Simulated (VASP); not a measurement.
# NdBi2S3 (P-3m1) in VASP: further runs

NdBi2S3 is run at these levels: PBE; tasks: single point.

Program: VASP 6.6.1. These are calculated values, not measurements. Logs are shortened: lines on timing, memory, paths and dates and some standing lists are left out, and cuts for length are marked.

## Step 1: The cell of the first run

Symmetry: P-3m1, No. 164, trigonal system. The conventional cell has a = 4.516 Å, b = 4.516 Å, c = 9.182 Å, α = 90.00°, β = 90.00°, γ = 120.00°. Nd (site symmetry -3m) has 6 S at 2.94 Å within 3.9 Å. Within 3.8 Å of Bi (site symmetry 3m) lie 6 S at 2.85 to 3.34 Å and 3 Bi at 3.48 Å. Within 3.9 Å of S (site symmetry 3m) lie 3 Nd at 2.94 Å and 3 Bi at 3.34 Å and 3 S at 3.76 Å. Within 3.8 Å of S (site symmetry -3m) lie 6 Bi at 2.85 Å.

The cell was generated, and may not be a known phase.

## Step 2: Single point, PBE

Contents of INCAR:

```
PREC = Accurate
ENCUT = 500
EDIFF = 1E-6
ISMEAR = 0
SIGMA = 0.1
LREAL = False
LASPH = True
NELM = 200
ALGO = Normal
ISIF = 2
LWAVE = False
LCHARG = False
GGA = PE
NBANDS = 38
GGA_COMPAT = False
LMAXMIX = 6
```

Contents of KPOINTS:

```
regular mesh
0
Gamma
  12 12 4
```

Contents of POSCAR:

```
NdBi2S3
1.0
    4.5156284828      0.0000000000      0.0000000000
   -2.2578142414      3.9106489801      0.0000000000
    0.0000000000      0.0000000000      9.1819405179
Nd Bi S
1 2 3
Direct
    0.0000000000      0.0000000000      0.0000000000
    0.3333333333      0.6666666667      0.3746008484
    0.6666666667      0.3333333333      0.6253991516
    0.3333333333      0.6666666667      0.8525421401
    0.6666666667      0.3333333333      0.1474578599
    0.0000000000      0.0000000000      0.5000000000
```

Potentials or basis: VASP PAW PBE potentials, release 64 (Nd_3, Bi_d, S), 4f in core.

Started as:

```console
$ cat potpaw_PBE.64/Nd_3/POTCAR potpaw_PBE.64/Bi_d/POTCAR potpaw_PBE.64/S/POTCAR > POTCAR
$ mpirun -np 1 vasp_std > vasp.out
```

OUTCAR:

```text
PREC = Accurate
   ENCUT = 500
   EDIFF = 1E-6
   ISMEAR = 0
   LREAL = False
   LASPH = True
   NELM = 200
   ISIF = 2
   GGA = PE

 ion  position               nearest neighbor table
   1  0.000  0.000  0.000-   4 2.94   5 2.94   4 2.94   5 2.94   5 2.94   4 2.94
   2  0.333  0.667  0.375-   6 2.85   6 2.85   6 2.85   5 3.34   5 3.34   5 3.34   3 3.48   3 3.48
                             3 3.48
   3  0.667  0.333  0.625-   6 2.85   6 2.85   6 2.85   4 3.34   4 3.34   4 3.34   2 3.48   2 3.48
                             2 3.48
   4  0.333  0.667  0.853-   1 2.94   1 2.94   1 2.94   3 3.34   3 3.34   3 3.34
   5  0.667  0.333  0.147-   1 2.94   1 2.94   1 2.94   2 3.34   2 3.34   2 3.34
   6  0.000  0.000  0.500-   2 2.85   3 2.85   2 2.85   3 2.85   3 2.85   2 2.85

  LATTYP: Found a hexagonal cell.
 ALAT       =     4.5156284828
 C/A-ratio  =     2.0333693422

  Lattice vectors:

 A1 = (   4.5156284828,   0.0000000000,   0.0000000000)
 A2 = (  -2.2578142414,   3.9106489801,   0.0000000000)
 A3 = (   0.0000000000,   0.0000000000,   9.1819405179)

Analysis of symmetry for initial positions (statically):
=====================================================================
 Subroutine PRICEL returns:
 Original cell was already a primitive cell.

 Routine SETGRP: Setting up the symmetry group for a
 hexagonal supercell.

 Subroutine GETGRP returns: Found 12 space group operations
 (whereof 12 operations were pure point group operations)
 out of a pool of 24 trial point group operations.

The static configuration has the point symmetry D_3d.

Analysis of symmetry for dynamics (positions and initial velocities):
=====================================================================
 Subroutine PRICEL returns:
 Original cell was already a primitive cell.

 Routine SETGRP: Setting up the symmetry group for a
 hexagonal supercell.

 Subroutine GETGRP returns: Found 12 space group operations
 (whereof 12 operations were pure point group operations)
 out of a pool of 24 trial point group operations.

The dynamic configuration has the point symmetry D_3d.

 Subroutine INISYM returns: Found 12 space group operations
 (whereof 12 operations are pure point group operations),
 and found     1 'primitive' translations

----------------------------------------------------------------------------------------

                                     Primitive cell

  volume of cell :     162.1442

[... 95 lines left out ...]
   NELM   =    200;   NELMIN=  2; NELMDL= -5     # of ELM steps
   EDIFF  = 0.1E-05   stopping-criterion for ELM
   LREAL  =      F    real-space projection
   EDIFFG = 0.1E-04   stopping-criterion for IOM
   NSW    =      0    number of steps for IOM
   IBRION =     -1    ionic relax: 0-MD 1-quasi-New 2-CG
   NFREE  =      0    steps in history (QN), initial steepest desc. (CG)
   ISIF   =      2    stress and relaxation
   ISYM   =      2    0-nonsym 1-usesym 2-fastsym
   POTIM  = 0.5000    time-step for ionic-motion
   TEBEG  =    0.0;   TEEND  =   0.0 temperature during run
   PSTRESS=    0.0 pullay stress
   NELECT =      59.0000    total number of electrons
   NUPDOWN=      -1.0000    fix difference up-down
   EMIN   =  10.00;   EMAX   =-10.00  energy-range for DOS
   EFERMI =   0.00;   METHOD = LEGACY
   ISMEAR =     0;   SIGMA  =   0.10  broadening in eV -4-tet -1-fermi 0-gaus
   EFERMI_NEDOS =   21; number of points for ismear=-14 and -15
   IALGO  =     38    algorithm
   IMIX   =      4    mixing-type and parameters
     AMIX     =   0.40;   BMIX     =  1.00
     AMIX_MAG =   1.60;   BMIX_MAG =  1.00
  volume/ion in A,a.u.               =      27.02       182.37
  Fermi-wavevector in a.u.,A,eV,Ry     =   1.168759  2.208634 18.585528  1.365998
  Thomas-Fermi vector in A             =   2.305241
   LORBIT       =      0    0 simple, 1 ext, 2 COOP (PROOUT), +10 PAW based schemes
   GGA     = PE    functional components
   LHFCALC =     F    Hartree Fock is set to
   AEXX    =    0.0000 exact exchange contribution
   IVDW    =     0    specifies the selected vdW correction
   LEPSILON=     F    determine dielectric tensor
   LRPA    =     F    only Hartree local field effects (RPA)
 non-spin polarized calculation
 Gauss-broadening in eV      SIGMA  =   0.10
  energy-cutoff  :      500.00
  volume of cell :      162.14
 maximum number of plane-waves:      4176
 NGX is ok and might be reduce to    36
   NGX = 17   NGY = 17   NGZ = 33

 number of electron      59.0000005 magnetization

 Free energy of the ion-electron system (eV)
  ---------------------------------------------------
  ext. energy  EPLUGINS =         0.00000000
  ---------------------------------------------------
  free energy    TOTEN  =       -28.96349843 eV

  energy without entropy =      -28.95171303  energy(sigma->0) =      -28.95760573

 E-fermi :   6.0928     XC(G=0):  -9.6618

 val. band max:        6.0920441273   @ k =  -0.0833   0.3333   0.2500
 cond. band min:       6.1120864098   @ k =   0.3333   0.3333   0.5000
 fundamental gap:      0.0200422825
 Fermi energy:         6.0927822341

 k-point     1 :       0.0000    0.0000    0.0000
  band No.  band energies     occupation
      1     -33.0873      2.00000
      2     -17.5243      2.00000
      3     -17.5243      2.00000
      4     -17.5123      2.00000
      5     -17.5123      2.00000
      6     -17.4716      2.00000
[... 973 lines left out ...]
     37       8.0093      0.00000
     38      10.2838      0.00000

 [... further k-points ...]
[... 5 lines left out ...]
  --------------------------------------------------------------------------------------
  -------------------------------------------------------------------------------------
  Total       -0.0533108     -0.0533108     -0.0998280      0.0000000     -0.0000000      0.0000000
  in kB       -0.5267736     -0.5267736     -0.9864193      0.0000000     -0.0000000      0.0000000
  external PRESSURE =      -0.6799889 kB  Pullay stress =       0.0000000 kB

 VOLUME and BASIS-vectors are now :
 -----------------------------------------------------------------------------
  energy-cutoff  :      500.00
  volume of cell :      162.14
      direct lattice vectors                 reciprocal lattice vectors
     4.515628483  0.000000000  0.000000000     0.221453116  0.127856016  0.000000000
    -2.257814241  3.910648980  0.000000000     0.000000000  0.255712033  0.000000000
     0.000000000  0.000000000  9.181940518     0.000000000  0.000000000  0.108909440

 POSITION                                       TOTAL-FORCE (eV/Angst)
 -----------------------------------------------------------------------------------
      0.00000      0.00000      0.00000        -0.000000      0.000000      0.000000
     -0.00000      2.60710      3.43956         0.000000      0.000000     -0.007810
      2.25781      1.30355      5.74238         0.000000     -0.000000      0.007810
     -0.00000      2.60710      7.82799        -0.000000      0.000000      0.002230
      2.25781      1.30355      1.35395        -0.000000     -0.000000     -0.002230
      0.00000      0.00000      4.59097        -0.000000      0.000000      0.000000
 -----------------------------------------------------------------------------------
    total drift:                                0.000000      0.000000     -0.000000

  FREE ENERGIE OF THE ION-ELECTRON SYSTEM (eV)
  ---------------------------------------------------
  free  energy   TOTEN  =       -28.9634984290 eV

  energy  without entropy=      -28.9517130290  energy(sigma->0) =      -28.95760573
```

stdout:

```text
POSCAR found type information on POSCAR NdBiS
 POSCAR found :  3 types and       6 ions
 scaLAPACK will be used
 LDA part: xc-table for (Slater+PW92), standard interpolation
 POSCAR, INCAR and KPOINTS ok, starting setup
 FFT: planning ... GRIDC
 FFT: planning ... GRID_SOFT
 FFT: planning ... GRID
 WAVECAR not read
 entering main loop
```

It took 3.5 min on 1 thread of Intel Xeon 6975P-C (Granite Rapids), shared host; peak memory 0.52 GiB.

Results:

```
Free energy            : -28.9635 eV
Pressure               : -0.1 GPa
Largest force          : 0.008 eV/Å
Band gap on the k mesh : zero (an odd number of electrons rules out a gap without spin polarisation)
```

Forces on the atoms (eV/Å):
```
Nd   0.000  0.000  0.000
Bi   0.000  0.000 -0.008
Bi   0.000  0.000  0.008
S    0.000  0.000  0.002
S    0.000  0.000 -0.002
S    0.000  0.000  0.000
```

Caveat: spin-orbit coupling is left out, which moves the levels of the heavy elements; the 4f electrons are frozen in the core, so they carry no moment and show no levels; an odd number of electrons without spin polarisation forces a metal; a magnetic or distorted state may lie lower; the run has no spin polarisation. With open d or f shells a metallic result of PBE can be an artefact of self-interaction; +U or a hybrid may open a gap.

## Step 3: Single point, PBE

Contents of INCAR:

```
PREC = Accurate ; ENCUT = 500
EDIFF = 1E-6 ; ISMEAR = 0
SIGMA = 0.1 ; LREAL = False
LASPH = True ; NELM = 200
ALGO = Normal ; ISIF = 2
LWAVE = False ; LCHARG = False
GGA = PE ; NBANDS = 38
GGA_COMPAT = False ; LMAXMIX = 6
```

KPOINTS is that of step 2.

Contents of POSCAR:

```
NdBi2S3
1.0
    4.5149306421      0.0000000000      0.0000000000
   -2.2574653210      3.9100446324      0.0000000000
    0.0000000000      0.0000000000      9.1932649573
Nd Bi S
1 2 3
Direct
    0.0000000000      0.0000000000      0.0000000000
    0.3333333333      0.6666666667      0.6252103688
    0.6666666667      0.3333333333      0.3747896312
    0.3333333333      0.6666666667      0.1475553060
    0.0000000000      0.0000000000      0.5000000000
    0.6666666667      0.3333333333      0.8524446940
```

Potentials or basis: VASP PAW PBE potentials, release 64 (Nd_3, Bi_d, S), 4f in core.

Started as:

```console
$ cat potpaw_PBE.64/Nd_3/POTCAR potpaw_PBE.64/Bi_d/POTCAR potpaw_PBE.64/S/POTCAR > POTCAR
$ mpirun -np 1 vasp_std > vasp.out
```

Run time: 3.1 min. Hardware: 1 thread of Intel Xeon 6975P-C (Granite Rapids), shared host; peak memory 0.52 GiB.

It converged, with:

```
Free energy            : -28.9634 eV
Pressure               : -0.1 GPa
Largest force          : 0.012 eV/Å
Band gap on the k mesh : zero (an odd number of electrons rules out a gap without spin polarisation)
```

Forces in eV/Å, atoms in the order of the input:
```
Nd   0.000  0.000  0.000
Bi   0.000  0.000  0.012
Bi   0.000  0.000 -0.012
S    0.000  0.000 -0.008
S    0.000  0.000  0.000
S    0.000  0.000  0.008
```

Levels at points of the mesh, in eV from the Fermi level:
| k point | band 27 | band 28 | band 29 | band 30 | band 31 | band 32 |
| --- | --- | --- | --- | --- | --- | --- |
| (0.00, 0.00, 0.00) | -2.39 | -2.39 | -1.68 | -1.44 | -1.44 | 1.05 |
| (0.50, 0.00, 0.00) | -2.88 | -2.17 | -1.18 | 0.33 | 0.59 | 1.07 |
| (0.00, 0.00, 0.50) | -2.56 | -2.56 | -1.18 | -1.18 | -0.81 | 0.31 |
| (0.50, 0.00, 0.50) | -2.98 | -2.66 | -0.87 | 0.51 | 0.72 | 1.30 |

Caveat: spin-orbit coupling is left out, which moves the levels of the heavy elements; the 4f electrons are frozen in the core, so they carry no moment and show no levels; an odd number of electrons without spin polarisation forces a metal; a magnetic or distorted state may lie lower; the run has no spin polarisation.

The gap in the log of VASP goes by the Fermi energy; the results here count the filled bands.